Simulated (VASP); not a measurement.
# Ni (Im-3m) in VASP: notebook

Ni is run at these levels: PBE; tasks: single point, relaxation of cell and atoms.

All numbers are computed with VASP 6.6.1; they aren't measurements. Logs are shortened: lines on timing, memory, paths and dates and some standing lists are left out, and cuts for length are marked.

## 1. The cell of the first run

The structure is cubic, space group Im-3m (No. 229). Conventional cell: a = 2.792 Å, b = 2.792 Å, c = 2.792 Å, α = 90.00°, β = 90.00°, γ = 90.00°. Ni (site symmetry m-3m) has 14 Ni at 2.42 to 2.79 Å within 3.2 Å.

This isn't the form of Ni at room conditions, which is fcc.

## 2. Single point, PBE

Contents of INCAR:

```
SYSTEM = Ni
PREC = Accurate ; ENCUT = 520
EDIFF = 1E-6 ; ISMEAR = 0
SIGMA = 0.1 ; LREAL = .False.
LASPH = .True. ; NELM = 100
ALGO = Fast ; ISIF = 2
LWAVE = .False. ; LCHARG = .False.
GGA = PE ; NBANDS = 11
```

Contents of KPOINTS:

```
Automatic mesh
0
Gamma
  28 28 28
  0 0 0
```

Contents of POSCAR:

```
Ni
1.0
   -1.3962376085      1.3962376085      1.3962376085
    1.3962376085     -1.3962376085      1.3962376085
    1.3962376085      1.3962376085     -1.3962376085
Ni
1
Direct
    0.0000000000      0.0000000000      0.0000000000
```

Potentials or basis: VASP PAW PBE potentials, release 64 (Ni).

Run with:

```
> cat potpaw_PBE.64/Ni/POTCAR > POTCAR
> mpirun -np 1 vasp_std > vasp.out
```

OUTCAR:

```text
SYSTEM = Ni
   PREC = Accurate
   ENCUT = 520
   EDIFF = 1E-6
   ISMEAR = 0
   LREAL = .False.
   LASPH = .True.
   NELM = 100
   ISIF = 2
   GGA = PE

 ion  position               nearest neighbor table
   1  0.000  0.000  0.000-

  LATTYP: Found a body centered cubic cell.
 ALAT       =     2.7924752170

  Lattice vectors:

 A1 = (  -1.3962376085,   1.3962376085,   1.3962376085)
 A2 = (   1.3962376085,  -1.3962376085,   1.3962376085)
 A3 = (   1.3962376085,   1.3962376085,  -1.3962376085)

Analysis of symmetry for initial positions (statically):
=====================================================================
 Subroutine PRICEL returns:
 Original cell was already a primitive cell.

 Routine SETGRP: Setting up the symmetry group for a
 body centered cubic supercell.

 Subroutine GETGRP returns: Found 48 space group operations
 (whereof 48 operations were pure point group operations)
 out of a pool of 48 trial point group operations.

The static configuration has the point symmetry O_h .

Analysis of symmetry for dynamics (positions and initial velocities):
=====================================================================
 Subroutine PRICEL returns:
 Original cell was already a primitive cell.

 Routine SETGRP: Setting up the symmetry group for a
 body centered cubic supercell.

 Subroutine GETGRP returns: Found 48 space group operations
 (whereof 48 operations were pure point group operations)
 out of a pool of 48 trial point group operations.

The dynamic configuration has the point symmetry O_h .

 Subroutine INISYM returns: Found 48 space group operations
 (whereof 48 operations are pure point group operations),
 and found     1 'primitive' translations

----------------------------------------------------------------------------------------

                                     Primitive cell

  volume of cell :      10.8877

  direct lattice vectors                    reciprocal lattice vectors
    -1.396237608  1.396237608  1.396237608     0.000000000  0.358105237  0.358105237
     1.396237608 -1.396237608  1.396237608     0.358105237  0.000000000  0.358105237
     1.396237608  1.396237608 -1.396237608     0.358105237  0.358105237  0.000000000

  length of vectors
     2.418354477  2.418354477  2.418354477     0.506437283  0.506437283  0.506437283

  position of ions in fractional coordinates (direct lattice)
     0.000000000  0.000000000  0.000000000

  ion indices of the primitive-cell ions
   primitive index   ion index
                 1           1

----------------------------------------------------------------------------------------

 KPOINTS: Automatic mesh

Automatic generation of k-mesh.
 Grid dimensions read from file:
 generate k-points for:   28   28   28

 Generating k-lattice:

  Cartesian coordinates                     Fractional coordinates (reciprocal lattice)
     0.000000000  0.012789473  0.012789473     0.035714286  0.000000000  0.000000000
     0.012789473  0.000000000  0.012789473     0.000000000  0.035714286  0.000000000
     0.012789473  0.012789473  0.000000000     0.000000000  0.000000000  0.035714286

  Length of vectors
     0.018087046  0.018087046  0.018087046

  Shift w.r.t. Gamma in fractional coordinates (k-lattice)
     0.000000000  0.000000000  0.000000000

 Subroutine IBZKPT returns following result:
 ===========================================

 Found    624 irreducible k-points:

 Following reciprocal coordinates:
            Coordinates               Weight
  0.000000  0.000000  0.000000      1.000000
  0.035714  0.000000  0.000000     12.000000
  0.071429  0.000000  0.000000     12.000000
  0.107143  0.000000  0.000000     12.000000
  0.142857  0.000000  0.000000     12.000000
  0.178571  0.000000  0.000000     12.000000
[... 16 lines left out ...]
  0.285714  0.035714  0.000000     48.000000
  0.321429  0.035714  0.000000     48.000000
 [... further k-points ...]
   k-points           NKPTS =    624   k-points in BZ     NKDIM =    624   number of bands    NBANDS=     11
   number of dos      NEDOS =    301   number of ions     NIONS =      1
   total plane-waves  NPLWV =   5832
   dimension x,y,z NGX =    18 NGY =   18 NGZ =   18
   dimension x,y,z NGXF=    36 NGYF=   36 NGZF=   36
   ions per type =               1
   NGX,Y,Z   is equivalent  to a cutoff of  12.37, 12.37, 12.37 a.u.
   NGXF,Y,Z  is equivalent  to a cutoff of  24.75, 24.75, 24.75 a.u.
 SYSTEM =  Ni
   PREC   = accura    normal or accurate (medium, high low for compatibility)
   ISTART =      0    job   : 0-new  1-cont  2-samecut
   ICHARG =      2    charge: 1-file 2-atom 10-const
   ISPIN  =      1    spin polarized calculation?
   LNONCOLLINEAR =      F non collinear calculations
   LSORBIT =      F    spin-orbit coupling
   LASPH  =      T    aspherical Exc in radial PAW
   ENCUT  =  520.0 eV  38.22 Ry    6.18 a.u.   4.50  4.50  4.50*2*pi/ulx,y,z
   NELM   =    100;   NELMIN=  2; NELMDL= -5     # of ELM steps
   EDIFF  = 0.1E-05   stopping-criterion for ELM
   LREAL  =      F    real-space projection
   EDIFFG = 0.1E-04   stopping-criterion for IOM
   NSW    =      0    number of steps for IOM
   IBRION =     -1    ionic relax: 0-MD 1-quasi-New 2-CG
   NFREE  =      0    steps in history (QN), initial steepest desc. (CG)
   ISIF   =      2    stress and relaxation
   ISYM   =      2    0-nonsym 1-usesym 2-fastsym
   POTIM  = 0.5000    time-step for ionic-motion
   TEBEG  =    0.0;   TEEND  =   0.0 temperature during run
   PSTRESS=    0.0 pullay stress
   NELECT =      10.0000    total number of electrons
   NUPDOWN=      -1.0000    fix difference up-down
   EMIN   =  10.00;   EMAX   =-10.00  energy-range for DOS
   EFERMI =   0.00;   METHOD = LEGACY
   ISMEAR =     0;   SIGMA  =   0.10  broadening in eV -4-tet -1-fermi 0-gaus
   EFERMI_NEDOS =   21; number of points for ismear=-14 and -15
   IALGO  =     68    algorithm
   IMIX   =      4    mixing-type and parameters
     AMIX     =   0.40;   BMIX     =  1.00
     AMIX_MAG =   1.60;   BMIX_MAG =  1.00
  volume/ion in A,a.u.               =      10.89        73.47
  Fermi-wavevector in a.u.,A,eV,Ry     =   1.591337  3.007191 34.454762  2.532354
  Thomas-Fermi vector in A             =   2.689893
   LORBIT       =      0    0 simple, 1 ext, 2 COOP (PROOUT), +10 PAW based schemes
   GGA     = PE    functional components
   LHFCALC =     F    Hartree Fock is set to
   AEXX    =    0.0000 exact exchange contribution
   IVDW    =     0    specifies the selected vdW correction
   LEPSILON=     F    determine dielectric tensor
   LRPA    =     F    only Hartree local field effects (RPA)
 non-spin polarized calculation
 RMM-DIIS sequential band-by-band and
 Gauss-broadening in eV      SIGMA  =   0.10
  energy-cutoff  :      520.00
  volume of cell :       10.89
 maximum number of plane-waves:       321
 NGX is ok and might be reduce to    18
   NGX =  9   NGY =  9   NGZ =  9

 number of electron      10.0000000 magnetization

 number of electron       9.9999988 magnetization

 Free energy of the ion-electron system (eV)
  ---------------------------------------------------
  ext. energy  EPLUGINS =         0.00000000
  ---------------------------------------------------
  free energy    TOTEN  =        -5.36527474 eV

  energy without entropy =       -5.35523922  energy(sigma->0) =       -5.36025698

 E-fermi :   9.1519     XC(G=0): -13.2467

 val. band max:        9.1518393799   @ k =  -0.2500   0.2857   0.1429
 cond. band min:       9.1552796212   @ k =  -0.3929  -0.4643   0.1429
 fundamental gap:      0.0034402413
 Fermi energy:         9.1519215783

 k-point     1 :       0.0000    0.0000    0.0000
  band No.  band energies     occupation
      1       0.3499      2.00000
      2       7.2771      2.00000
      3       7.2771      2.00000
      4       7.2771      2.00000
      5       8.6033      2.00000
      6       8.6033      2.00000
      7      35.6395      0.00000
      8      35.6395      0.00000
      9      35.6395      0.00000
     10      40.5473      0.00000
     11      40.5474      0.00000

 k-point     2 :       0.0357    0.0000    0.0000
  band No.  band energies     occupation
      1       0.4028      2.00000
      2       7.2645      2.00000
      3       7.2762      2.00000
      4       7.3014      2.00000
      5       8.5903      2.00000
      6       8.6042      2.00000
      7      35.1738      0.00000
      8      35.5462      0.00000
      9      35.5659      0.00000
     10      39.9212      0.00000
     11      40.3137      0.00000

 k-point     3 :       0.0714    0.0000    0.0000
  band No.  band energies     occupation
      1       0.5609      2.00000
      2       7.2278      2.00000
      3       7.2723      2.00000
      4       7.3739      2.00000
      5       8.5545      2.00000
      6       8.6072      2.00000
      7      33.9752      0.00000
      8      35.2242      0.00000
      9      35.3666      0.00000
     10      39.2798      0.00000
     11      39.3846      0.00000

 k-point     4 :       0.1071    0.0000    0.0000
  band No.  band energies     occupation
      1       0.8213      2.00000
      2       7.1689      2.00000
      3       7.2618      2.00000
      4       7.4920      2.00000
      5       8.5043      2.00000
      6       8.6124      2.00000
      7      32.3690      0.00000
      8      34.6311      0.00000
      9      35.0892      0.00000
     10      37.8857      0.00000
     11      38.7987      0.00000

 k-point     5 :       0.1429    0.0000    0.0000
  band No.  band energies     occupation
      1       1.1786      2.00000
      2       7.0913      2.00000
      3       7.2403      2.00000
      4       7.6521      2.00000
      5       8.4524      2.00000
      6       8.6202      2.00000
      7      30.5731      0.00000
      8      33.8379      0.00000
      9      34.7796      0.00000
     10      36.6101      0.00000
     11      38.0040      0.00000
[... 211 lines left out ...]
 k-point    21 :       0.2143    0.0357   -0.0000
  band No.  band energies     occupation
      1       2.4628      2.00000
      2       6.8470      2.00000
      3       7.1274      2.00000
      4       8.2246      2.00000
      5       8.3806      2.00000
      6       8.6634      2.00000
      7      25.9203      0.00000
      8      31.1740      0.00000
      9      33.2102      0.00000
     10      34.6039      0.00000
     11      37.5666      0.00000

 k-point    22 :       0.2500    0.0357    0.0000
  band No.  band energies     occupation
      1       3.0487      2.00000
      2       6.7419      2.00000
      3       7.1199      2.00000
      4       8.3933      2.00000
      5       8.4826      2.00000
      6       8.6828      2.00000
      7      24.0941      0.00000
      8      30.4451      0.00000
      9      32.2916      0.00000
     10      34.2910      0.00000
     11      37.3073      0.00000

 k-point    23 :       0.2857    0.0357    0.0000
  band No.  band energies     occupation
      1       3.6242      2.00000
      2       6.6409      2.00000
      3       7.1884      2.00000
      4       8.4266      2.00000
      5       8.6996      2.00000
      6       8.7479      2.00000
      7      22.3317      0.00000
      8      29.7877      0.00000
      9      31.4479      0.00000
     10      34.0355      0.00000
     11      37.1332      0.00000

 k-point    24 :       0.3214    0.0357    0.0000
  band No.  band energies     occupation
      1       4.1229      2.00000
      2       6.5488      2.00000
      3       7.3902      2.00000
      4       8.4696      2.00000
      5       8.7262      2.00000
      6       9.0024      1.96555
      7      20.6582      0.00000
      8      29.2177      0.00000
      9      30.7050      0.00000
     10      33.8292      0.00000
     11      37.0262      0.00000

 [... further k-points ...]

------------------------ aborting loop because EDIFF is reached ----------------------------------------

  FORCE on cell =-STRESS in cart. coord.  units (eV):
  Direction    XX          YY          ZZ          XY          YZ          ZX
  --------------------------------------------------------------------------------------
  -------------------------------------------------------------------------------------
  Total       -0.0000820     -0.0000820     -0.0000820     -0.0000000     -0.0000000      0.0000000
  in kB       -0.0120708     -0.0120708     -0.0120708     -0.0000000     -0.0000000      0.0000000
  external PRESSURE =      -0.0120708 kB  Pullay stress =       0.0000000 kB

 VOLUME and BASIS-vectors are now :
 -----------------------------------------------------------------------------
  energy-cutoff  :      520.00
  volume of cell :       10.89
      direct lattice vectors                 reciprocal lattice vectors
    -1.396237608  1.396237608  1.396237608     0.000000000  0.358105237  0.358105237
     1.396237608 -1.396237608  1.396237608     0.358105237  0.000000000  0.358105237
     1.396237608  1.396237608 -1.396237608     0.358105237  0.358105237  0.000000000

 POSITION                                       TOTAL-FORCE (eV/Angst)
 -----------------------------------------------------------------------------------
      0.00000      0.00000      0.00000        -0.000000      0.000000     -0.000000
 -----------------------------------------------------------------------------------
    total drift:                                0.000000      0.000000      0.000000

  FREE ENERGIE OF THE ION-ELECTRON SYSTEM (eV)
  ---------------------------------------------------
  free  energy   TOTEN  =        -5.3652747408 eV

  energy  without entropy=       -5.3552392180  energy(sigma->0) =       -5.36025698
```

It took 37 s on 1 thread of Intel Xeon 6975P-C (Granite Rapids), shared host; peak memory 0.18 GiB.

What came out:

```
Free energy            : -5.3653 eV
Pressure               : 0.0 GPa
Band gap on the k mesh : zero (bands 5 and 6 overlap by 1.02 eV)
```

Levels at points of the mesh, in eV from the Fermi level:
```
           k point  band 3  band 4  band 5  band 6  band 7  band 8
(0.00, 0.00, 0.00)   -1.87   -1.87   -0.55   -0.55   26.49   26.49
(0.50, 0.00, 0.00)   -0.60   -0.39    0.35    0.40    6.73   19.16
(0.50, 0.50, 0.50)    0.18    0.18    0.18    9.88    9.88    9.88
```

Caveat: the run has no spin polarisation. Spin polarisation is off, so any magnetic state and its effect on volume and gap are missing.

## 3. Relaxation of cell and atoms, PBE

Contents of INCAR:

```
PREC     = Accurate       # precision mode
ENCUT    = 600            # plane-wave cutoff, eV
EDIFF    = 1E-6           # SCF threshold, eV
ISMEAR   = 0              # smearing method
SIGMA    = 0.1            # smearing width, eV
LREAL    = False          # projectors in reciprocal space
LASPH    = True           # aspherical terms in the spheres
NELM     = 80             # most SCF steps
ALGO     = Normal         # electronic algorithm
ISIF     = 3              # what is computed and relaxed
LWAVE    = False          # write WAVECAR
LCHARG   = False          # write CHGCAR
GGA      = PE             # functional
IBRION   = 2              # ionic algorithm
NSW      = 100            # ionic steps
EDIFFG   = -0.01          # ionic threshold
```

Contents of KPOINTS:

```
Automatic mesh
0
Gamma
  28 28 28
```

Contents of POSCAR:

```
Ni
1.0
   -1.3966397294      1.3966397294      1.3966397294
    1.3966397294     -1.3966397294      1.3966397294
    1.3966397294      1.3966397294     -1.3966397294
Ni
1
Direct
    0.0000000000      0.0000000000      0.0000000000
```

Potentials or basis: VASP PAW PBE potentials, release 64 (Ni).

Run with:

```
> cat potpaw_PBE.64/Ni/POTCAR > POTCAR
> mpirun -np 1 vasp_std > vasp.out
```

It took 58 s on 1 thread of Intel Xeon 6975P-C (Granite Rapids), shared host; peak memory 0.2 GiB.

Results (log left out):

- Free energy: -5.3650 eV
- Relaxed volume: 10.88 Å³/atom
- Relaxed cell: a = 2.418 Å, b = 2.418 Å, c = 2.418 Å, α = 109.47°, β = 109.47°, γ = 109.47°
- Space group after relaxing (to 0.1 Å): Im-3m (No. 229)
- Energy gained by relaxing: 0.0 meV/atom
- Ionic steps: 3
- Pressure after relaxing: 0.0 GPa
- Band gap on the k mesh: zero (bands 5 and 6 overlap by 1.02 eV)

Final structure:
```cif
data_structure
_symmetry_space_group_name_H-M 'P 1'
_symmetry_Int_Tables_number 1
_cell_length_a 2.4177
_cell_length_b 2.4177
_cell_length_c 2.4177
_cell_angle_alpha 109.471
_cell_angle_beta 109.471
_cell_angle_gamma 109.471
_cell_volume 10.88
loop_
_atom_site_label
_atom_site_type_symbol
_atom_site_fract_x
_atom_site_fract_y
_atom_site_fract_z
_atom_site_occupancy
Ni1 Ni 0.00000 0.00000 0.00000 1
```

Levels at points of the mesh, in eV from the Fermi level:
```
           k point  band 2  band 3  band 4  band 5  band 6  band 7  band 8  band 9
(0.00, 0.00, 0.00)   -1.88   -1.88   -1.88   -0.55   -0.55   26.50   26.50   26.50
(0.50, 0.00, 0.00)   -2.82   -0.60   -0.39    0.35    0.41    6.74   19.17   20.18
(0.50, 0.50, 0.50)   -3.92    0.18    0.18    0.18    9.89    9.89    9.89   15.81
```

Caveat: the run has no spin polarisation.
